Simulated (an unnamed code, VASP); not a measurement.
**One calculation of GaN, two programs**

POSCAR

```
GaN
1.0
   -0.0270998791      2.2489526240      2.2489526240
    2.2489526240     -0.0270998791      2.2489526240
    2.2218527448      2.2218527448      0.0000000000
Ga N
1 1
Direct
    0.0017454298      0.0017454298     -0.0017454298
    0.7482545702      0.7482545702      0.7517454298
```

INCAR.step1

```
SYSTEM = GaN
ALGO = Normal ; EDIFF = 1E-5
ENCUT = 910 ; GGA = PE
GGA_COMPAT = .FALSE. ; ISMEAR = 0
LASPH = .TRUE. ; LCHARG = .FALSE.
LREAL = .FALSE. ; LWAVE = .TRUE.
NBANDS = 16 ; NELM = 120
PREC = Accurate ; SIGMA = 0.01
```

Contents of INCAR.step2:

```
SYSTEM = GaN
ALGO = Normal ; EDIFF = 1E-6
ENCUT = 910 ; GGA_COMPAT = .FALSE.
ISIF = 2 ; ISMEAR = 0
ISTART = 1 ; LASPH = .TRUE.
LCHARG = .TRUE. ; LELF = .TRUE.
LMIXTAU = .TRUE. ; LREAL = .FALSE.
LVHAR = .TRUE. ; LWAVE = .FALSE.
METAGGA = R2SCAN ; NBANDS = 16
NELM = 120 ; PREC = Accurate
SIGMA = 0.01
```

File KPOINTS:

```
k-points
0
G
  10 10 10
  0 0 0
```

Input for the unnamed code:

```yaml
crystal:
  lattice:
    - [-0.0270998791, 2.248952624, 2.248952624]
    - [2.248952624, -0.0270998791, 2.248952624]
    - [2.2218527448, 2.2218527448, 0.0]
  atoms:
    - { symbol: Ga, position: [0.0017454298, 0.0017454298, -0.0017454298] }
    - { symbol: "N", position: [0.7482545702, 0.7482545702, 0.7517454298] }
kpoints:
  mp_grid: { grid: [10, 10, 10] }
  band_path:
    path:
      - [0.0, 0.0, 0.0]
      - [-0.5, -0.5, 0.0]
      - [-0.375, -0.375, 0.25]
      - [-0.375, 0.0, 0.375]
      - [0.0, 0.0, 0.5]
      - [-0.5, -0.25, 0.25]
    npoints: 1
hamiltonian:
  xc: r2scan
scf:
  occupations: { method: fixed }
  n_extra_bands: 4
output:
  forces: true
  stress: true
  eigenvalues: true
  write_density: true
  write_potential: true
  elf: true
  volumetric_format: npy
```

Change from the starting cell: shear_xy strain -2.4%.

Alike in both runs: task single point; functional r2SCAN; k mesh 10 × 10 × 10; no spin polarisation.

```csv
,VASP,unnamed code
version,VASP 6.6.1,unnamed code
potentials or method,"VASP PAW PBE potentials, release 64 (Ga_d, N_h)","plane waves, PAW"
plane-wave cutoff (eV),910,500
occupations,"gaussian, width 0.01 eV",fixed
valence electrons in the cell,18,18
```

|  | VASP | unnamed code | unnamed code less VASP |
| --- | --- | --- | --- |
| gap on the k mesh at the Fermi level (eV) | 2.07 | 2.08 | +0.010 |
| rms of the force components (eV/Å) | 0.005 | 0.001 | -0.0035 |

VASP's potentials were made for PBE, not for r2SCAN. Atom by atom the forces differ by 0.003 eV/Å (rms over components).

Noted on VASP's run: the cutoff is under 1.25 times that of the potentials, so the pressure is a little rough.

How long it took:

|  | unnamed code | VASP |
| --- | --- | --- |
| wall time | 3 s | not given |
| run on | 4 threads | 1 core |
| processor | Arm Neoverse V2 | Intel Xeon Platinum 8259CL (Skylake/Cascade Lake) |
| launch command | `dft run input.yaml --threads 4 --pin off --max-ram 4608MiB --backend cpu --events-out ev --progress --plain --runs-dir out` | `mpirun -np 1 vasp_std > vasp.out` |

Each run was timed once on a host shared with other jobs, which can slow it. A time includes anything else that the run computed. The unnamed code was a development build. These times show the scale of the cost.
